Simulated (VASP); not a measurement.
# LuH2 in VASP: a series of runs, part 2 of 2

VASP 6.6.1. The steps go on from the part before.

**3. Single point, r2SCAN+D4**

This run uses another cell than the first one, of 10.21 Å³/atom.

POSCAR

```
LuH2
1.0
    0.0038015915      2.4853171670      2.4853171670
    2.4853171670      0.0038015915      2.4853171670
    2.4853171670      2.4853171670      0.0038015915
Lu H
1 2
Direct
    0.0000000000      0.0000000000      0.0000000000
    0.2497827610      0.2497827610      0.2497827610
    0.7502172390      0.7502172390      0.7502172390
```

INCAR.step1

```
SYSTEM = LuH2
ALGO = Normal ; EDIFF = 1E-4
ENCUT = 520 ; GGA = PE
ISMEAR = 1 ; ISYM = 0
LASPH = .True. ; LCHARG = .False.
LREAL = .False. ; LWAVE = .True.
NBANDS = 20 ; NELM = 80
PREC = Accurate ; SIGMA = 0.1
```

INCAR.step2

```
SYSTEM = LuH2
ALGO = Normal ; EDIFF = 1E-6
ENCUT = 520 ; ISIF = 2
ISMEAR = 1 ; ISTART = 1
ISYM = 0 ; IVDW = 13
LASPH = .True. ; LCHARG = .False.
LMIXTAU = .True. ; LREAL = .False.
LWAVE = .False. ; METAGGA = R2SCAN
NBANDS = 20 ; NELM = 80
PREC = Accurate ; SIGMA = 0.1
VDW_A1 = 0.51559235 ; VDW_A2 = 5.77342911
VDW_S6 = 1.0 ; VDW_S8 = 0.6018749
```

KPOINTS

```
Automatic mesh
0
Gamma
  5 5 5
  0.5 0.5 0.5
```

Potentials or basis: VASP PAW PBE potentials, release 64 (Lu, H).

The run is started by

```console
> cat potpaw_PBE.64/Lu/POTCAR potpaw_PBE.64/H/POTCAR > POTCAR
> cp INCAR.step1 INCAR
> mpirun -np 1 vasp_std > vasp.out
> cp INCAR.step2 INCAR
> mpirun -np 1 vasp_std > vasp.out
```

OUTCAR:

```text
SYSTEM = LuH2
   EDIFF = 1E-6
   ENCUT = 520
   ISIF = 2
   ISMEAR = 1
   ISTART = 1
   ISYM = 0
   IVDW = 13
   LASPH = .True.
   LREAL = .False.
   METAGGA = R2SCAN
   NELM = 80
   PREC = Accurate

 ion  position               nearest neighbor table
   1  0.000  0.000  0.000-   3 2.15   3 2.15   3 2.15   2 2.15   2 2.15   2 2.15   3 2.15   2 2.15

   2  0.250  0.250  0.250-   1 2.15   1 2.15   1 2.15   1 2.15
   3  0.750  0.750  0.750-   1 2.15   1 2.15   1 2.15   1 2.15

IMPORTANT INFORMATION: All symmetrisations will be switched off!
NOSYMM: (Re-)initialisation of all symmetry stuff for point group C_1.

----------------------------------------------------------------------------------------

                                     Primitive cell

  volume of cell :      30.6322

  direct lattice vectors                    reciprocal lattice vectors
     0.003801592  2.485317167  2.485317167    -0.201643753  0.201335785  0.201335785
     2.485317167  0.003801592  2.485317167     0.201335785 -0.201643753  0.201335785
     2.485317167  2.485317167  0.003801592     0.201335785  0.201335785 -0.201643753

  length of vectors
     3.514771300  3.514771300  3.514771300     0.348901705  0.348901705  0.348901705

  position of ions in fractional coordinates (direct lattice)
     0.000000000  0.000000000  0.000000000
     0.249782761  0.249782761  0.249782761
     0.750217239  0.750217239  0.750217239

  ion indices of the primitive-cell ions
   primitive index   ion index
                 1           1
                 2           2
                 3           3

----------------------------------------------------------------------------------------

 KPOINTS: Automatic mesh

Automatic generation of k-mesh.
 Grid dimensions read from file:
 generate k-points for:    5    5    5

 Generating k-lattice:

[... 77 lines left out ...]
   EFERMI_NEDOS =   21; number of points for ismear=-14 and -15
   IALGO  =     38    algorithm
   IMIX   =      4    mixing-type and parameters
     AMIX     =   0.40;   BMIX     =  1.00
     AMIX_MAG =   1.60;   BMIX_MAG =  1.00
  volume/ion in A,a.u.               =      10.21        68.91
  Fermi-wavevector in a.u.,A,eV,Ry     =   1.569652  2.966213 33.522149  2.463808
  Thomas-Fermi vector in A             =   2.671503
   LORBIT       =      0    0 simple, 1 ext, 2 COOP (PROOUT), +10 PAW based schemes
   METAGGA = R2SCAN    functional components
   LHFCALC =     F    Hartree Fock is set to
   AEXX    =    0.0000 exact exchange contribution
   IVDW    =    13    specifies the selected vdW correction
   LEPSILON=     F    determine dielectric tensor
   LRPA    =     F    only Hartree local field effects (RPA)
 non-spin polarized calculation
 Methfessel and Paxton  Order N= 1 SIGMA  =   0.10
  energy-cutoff  :      520.00
  volume of cell :       30.63
 maximum number of plane-waves:       848
 NGX is ok and might be reduce to    28

 number of electron      26.9999997 magnetization

 Free energy of the ion-electron system (eV)
  ---------------------------------------------------
  ext. energy  EPLUGINS =         0.00000000
  ---------------------------------------------------
  free energy    TOTEN  =       -47.25558318 eV

  energy without entropy =      -47.25427405  energy(sigma->0) =      -47.25514681

 E-fermi :   2.8154     XC(G=0): -12.0749

 val. band max:        2.4717336583   @ k =   0.5000   0.3000   0.1000
 cond. band min:       2.8252766884   @ k =   0.5000  -0.3000   0.5000
 fundamental gap:      0.3535430301
 Fermi energy:         2.8153949935

 k-point     1 :       0.1000    0.1000    0.1000
  band No.  band energies     occupation
      1     -54.9933      2.00000
      2     -24.8882      2.00000
      3     -24.8425      2.00000
      4     -24.8425      2.00000
      5      -6.8344      2.00000
      6      -2.6470      2.00000
[... 541 lines left out ...]
     19      12.2855      0.00000
     20      12.8679      0.00000

 [... further k-points ...]

------------------------ aborting loop because EDIFF is reached ----------------------------------------

  DFT-D4 for vdW energy calculation

  Edisp (eV):   -0.24685

  FORCE on cell =-STRESS in cart. coord.  units (eV):
  Direction    XX          YY          ZZ          XY          YZ          ZX
  --------------------------------------------------------------------------------------
  -------------------------------------------------------------------------------------
  Total       0.11034     0.11034     0.11034    -0.00227    -0.00226    -0.00226
  in kB       5.77122     5.77099     5.77095    -0.11859    -0.11846    -0.11831
  external pressure =        5.77 kB  Pullay stress =        0.00 kB

 VOLUME and BASIS-vectors are now :
 -----------------------------------------------------------------------------
  energy-cutoff  :      520.00
  volume of cell :       30.63
      direct lattice vectors                 reciprocal lattice vectors
     0.003801592  2.485317167  2.485317167    -0.201643753  0.201335785  0.201335785
     2.485317167  0.003801592  2.485317167     0.201335785 -0.201643753  0.201335785
     2.485317167  2.485317167  0.003801592     0.201335785  0.201335785 -0.201643753

 POSITION                                       TOTAL-FORCE (eV/Angst)
 -----------------------------------------------------------------------------------
      0.00000      0.00000      0.00000        -0.000000      0.000000     -0.000001
      1.24253      1.24253      1.24253        -0.000168     -0.000169     -0.000168
      3.73191      3.73191      3.73191         0.000169      0.000169      0.000169
 -----------------------------------------------------------------------------------
    total drift:                               -0.000001      0.000000     -0.000001

  FREE ENERGIE OF THE ION-ELECTRON SYSTEM (eV)
  ---------------------------------------------------
  free  energy   TOTEN  =       -47.5024311287 eV

  energy  without entropy=      -47.5011219969  energy(sigma->0) =      -47.50199475
```

OSZICAR.step1:

```text
N       E                     dE             d eps       ncg     rms          rms(c)
DAV:   1     0.975841936755E+02    0.97584E+02   -0.10783E+04  3172   0.442E+03
DAV:   2    -0.584728958121E+01   -0.10343E+03   -0.99874E+02  2688   0.418E+02
DAV:   3    -0.137921795360E+02   -0.79449E+01   -0.78697E+01  2796   0.804E+01
DAV:   4    -0.140758352555E+02   -0.28366E+00   -0.28248E+00  3632   0.131E+01
DAV:   5    -0.140803022886E+02   -0.44670E-02   -0.44666E-02  2940   0.164E+00    0.725E+00
DAV:   6    -0.134299543108E+02    0.65035E+00   -0.81409E-01  4072   0.222E+01    0.365E+00
DAV:   7    -0.132459703245E+02    0.18398E+00   -0.34859E-01  4080   0.790E+00    0.646E-01
DAV:   8    -0.132475305602E+02   -0.15602E-02   -0.58194E-02  3144   0.171E+00    0.243E-01
DAV:   9    -0.132482812688E+02   -0.75071E-03   -0.16234E-03  4024   0.705E-01    0.654E-02
DAV:  10    -0.132483517956E+02   -0.70527E-04   -0.15530E-04  2868   0.222E-01
   1 F= -.13248352E+02 E0= -.13247918E+02  d E =-.130243E-02
```

It took 73 s on 1 thread of Intel Xeon 6975P-C (Granite Rapids), shared host; peak memory 0.2 GiB.

What came out:

```yaml
Free_energy: -47.5024 eV
Pressure: 0.6 GPa
Band_gap_on_the_k_mesh: zero (an odd number of electrons rules out a gap without spin polarisation)
Dispersion_energy_per_atom: -0.082 eV
```

Levels at points of the mesh, in eV from the Fermi level:
| k point | band 11 | band 12 | band 13 | band 14 | band 15 | band 16 |
| --- | --- | --- | --- | --- | --- | --- |
| (0.50, 0.50, 0.50) | -5.01 | -4.99 | -4.20 | 1.77 | 1.77 | 5.11 |

Caveat: the k points lie up to 0.44 Å⁻¹ apart, too coarse for converged energies and pressures of a metal; the PAW data sets were made with another functional, which shifts forces and pressure a little; spin-orbit coupling is left out, which moves the levels of the heavy elements; an odd number of electrons without spin polarisation forces a metal; a magnetic or distorted state may lie lower.

**4. Single point, r2SCAN**

This run uses another cell than the first one, of 10.37 Å³/atom.

POSCAR

```
LuH2
1.0
    0.0036754759      2.4979304840      2.4979304840
    2.4979304840      0.0036754759      2.4979304840
    2.4979304840      2.4979304840      0.0036754759
Lu H
1 2
Direct
    0.0000000000      0.0000000000      0.0000000000
    0.2497859801      0.2497859801      0.2497859801
    0.7502140199      0.7502140199      0.7502140199
```

INCAR.step1

```
SYSTEM = LuH2
PREC = Accurate
ENCUT = 520
ISMEAR = 1
SIGMA = 0.1
LREAL = .False.
LASPH = .True.
NELM = 100
NBANDS = 20
ISYM = 0
GGA = PE
ALGO = Normal
EDIFF = 1E-4
LWAVE = .True.
LCHARG = .False.
```

INCAR.step2

```
SYSTEM = LuH2
PREC = Accurate
ENCUT = 520
EDIFF = 1E-6
ISMEAR = 1
SIGMA = 0.1
LREAL = .False.
LASPH = .True.
NELM = 100
ALGO = Normal
ISIF = 2
LWAVE = .False.
LCHARG = .False.
METAGGA = R2SCAN
LMIXTAU = .True.
NBANDS = 20
ISYM = 0
ISTART = 1
```

KPOINTS is that of step 3.

The run is started by

```console
> cat potpaw_PBE.64/Lu/POTCAR potpaw_PBE.64/H/POTCAR > POTCAR
> cp INCAR.step1 INCAR
> mpirun -np 1 vasp_std > vasp.out
> cp INCAR.step2 INCAR
> mpirun -np 1 vasp_std > vasp.out
```

Run time: 71 s. Hardware: 1 thread of Intel Xeon 6975P-C (Granite Rapids), shared host; peak memory 0.2 GiB.

The run converged. Its results:

```
Free energy            : -47.2611 eV
Pressure               : 0.5 GPa
Band gap on the k mesh : zero (an odd number of electrons rules out a gap without spin polarisation)
```

Levels at points of the mesh, in eV from the Fermi level:
| k point | band 11 | band 12 | band 13 | band 14 | band 15 | band 16 |
| --- | --- | --- | --- | --- | --- | --- |
| (0.50, 0.50, 0.50) | -5.07 | -5.04 | -4.25 | 1.75 | 1.75 | 5.05 |

Caveat: the k points lie up to 0.44 Å⁻¹ apart, too coarse for converged energies and pressures of a metal; the PAW data sets were made with another functional, which shifts forces and pressure a little; spin-orbit coupling is left out, which moves the levels of the heavy elements; an odd number of electrons without spin polarisation forces a metal; a magnetic or distorted state may lie lower.

**5. Relaxation of cell and atoms, BLYP+D3(BJ)**

This run uses another cell than the first one, of 10.62 Å³/atom.

INCAR

```
SYSTEM = LuH2
PREC = Accurate
ENCUT = 600
EDIFF = 1E-6
ISMEAR = 1
SIGMA = 0.1
LREAL = .False.
LASPH = .True.
NELM = 80
ALGO = Normal
ISIF = 3
LWAVE = .False.
LCHARG = .False.
GGA = B5
ALDAX = 1.0
AGGAX = 1.0
AGGAC = 1.0
ALDAC = 0.0
IVDW = 12
VDW_S6 = 1.0
VDW_S8 = 2.6996
VDW_A1 = 0.4298
VDW_A2 = 4.2359
IBRION = 2
NSW = 60
EDIFFG = -0.01
ISYM = 0
```

KPOINTS is that of step 4.

POSCAR

```
LuH2
1.0
    0.0000000000      2.5165000000      2.5165000000
    2.5165000000      0.0000000000      2.5165000000
    2.5165000000      2.5165000000      0.0000000000
Lu H
1 2
Direct
    0.0000000000      0.0000000000      0.0000000000
    0.2500000000      0.2500000000      0.2500000000
    0.7500000000      0.7500000000      0.7500000000
```

The run is started by

```console
> cat potpaw_PBE.64/Lu/POTCAR potpaw_PBE.64/H/POTCAR > POTCAR
> mpirun -np 1 vasp_std > vasp.out
```

It took 3.3 min on 1 thread of Intel Xeon 6975P-C (Granite Rapids), shared host; peak memory 0.33 GiB.

The run converged. Its results:

* Free energy: -13.5304 eV
* Relaxed volume: 10.12 Å³/atom
* Relaxed cell: a = 3.501 Å, b = 3.501 Å, c = 3.501 Å, α = 60.00°, β = 60.00°, γ = 60.00°
* Space group after relaxing (to 0.1 Å): Fm-3m (No. 225)
* Energy gained by relaxing: 7.0 meV/atom
* Ionic steps: 3
* Pressure after relaxing: 0.0 GPa
* Band gap on the k mesh: zero (an odd number of electrons rules out a gap without spin polarisation)
* Dispersion energy per atom: -0.453 eV

Step by step:
| step | energy change (eV) | largest force (eV/Å) | pressure (GPa) | volume (Å³) |
| --- | --- | --- | --- | --- |
| 1 | 0.0000 | 0.0000 | -4.38 | 31.87 |
| 2 | -0.0207 | 0.0000 | -0.60 | 30.55 |
| 3 | -0.0210 | 0.0000 | 0.02 | 30.36 |

Final structure:
```xyz
3
Lattice="0.0000 2.4759 2.4759 2.4759 0.0000 2.4759 2.4759 2.4759 0.0000" Properties=species:S:1:pos:R:3 pbc="T T T"
Lu    2.4759    2.4759    0.0000
H     1.2380    1.2380    1.2380
H     3.7139    3.7139    3.7139
```

Levels at points of the mesh, in eV from the Fermi level:
| k point | band 10 | band 11 | band 12 | band 13 | band 14 | band 15 | band 16 | band 17 |
| --- | --- | --- | --- | --- | --- | --- | --- | --- |
| (0.50, 0.50, 0.50) | -4.84 | -4.84 | -4.82 | -3.88 | 1.51 | 1.51 | 5.20 | 5.86 |
| (0.50, 0.00, 0.00) | -4.84 | -4.84 | -4.82 | -3.88 | 1.51 | 1.51 | 5.20 | 5.86 |
| (0.00, 0.00, 0.50) | -4.84 | -4.84 | -4.82 | -3.88 | 1.51 | 1.51 | 5.20 | 5.86 |
| (0.00, 0.50, 0.00) | -4.84 | -4.84 | -4.82 | -3.88 | 1.51 | 1.51 | 5.20 | 5.86 |

Caveat: the k points lie up to 0.44 Å⁻¹ apart in the final cell, too coarse for converged energies and pressures of a metal; the PAW data sets were made with another functional, which shifts forces and pressure a little; spin-orbit coupling is left out, which moves the levels of the heavy elements; an odd number of electrons without spin polarisation forces a metal; a magnetic or distorted state may lie lower.

**6. Overview**

```csv
task,level,cell,cutoff (eV),gap on the mesh (eV),pressure (GPa)
single point,BLYP+D3(BJ),"a = 3.497 Å, angles 59.9°, 3 atoms, atomic positions A",520,none,0.6
single point,r2SCAN+D4,"a = 3.515 Å, angles 59.9°, 3 atoms, atomic positions A",520,none,0.6
single point,r2SCAN,"a = 3.533 Å, angles 59.9°, 3 atoms, atomic positions A",520,none,0.5
relaxation of cell and atoms,BLYP+D3(BJ),"relaxed from a = 3.559 Å, angles 60.0°, 3 atoms, atomic positions B",600,none,0.0
```

Alike in all rows: potentials or basis VASP PAW PBE potentials, release 64 (Lu, H); no spin polarisation; k mesh 5 × 5 × 5, shifted; smearing methfessel-paxton 0.1 eV.

Caveats: all runs use coarse meshes; the PAW data sets were made with another functional, which shifts forces and pressure a little; spin-orbit coupling is left out, which moves the levels of the heavy elements; an odd number of electrons without spin polarisation forces a metal; a magnetic or distorted state may lie lower.

Total energies depend on the potentials used, so only differences within one code and one set of settings carry meaning.

The gap in the log of VASP goes by the Fermi energy; the results here count the filled bands.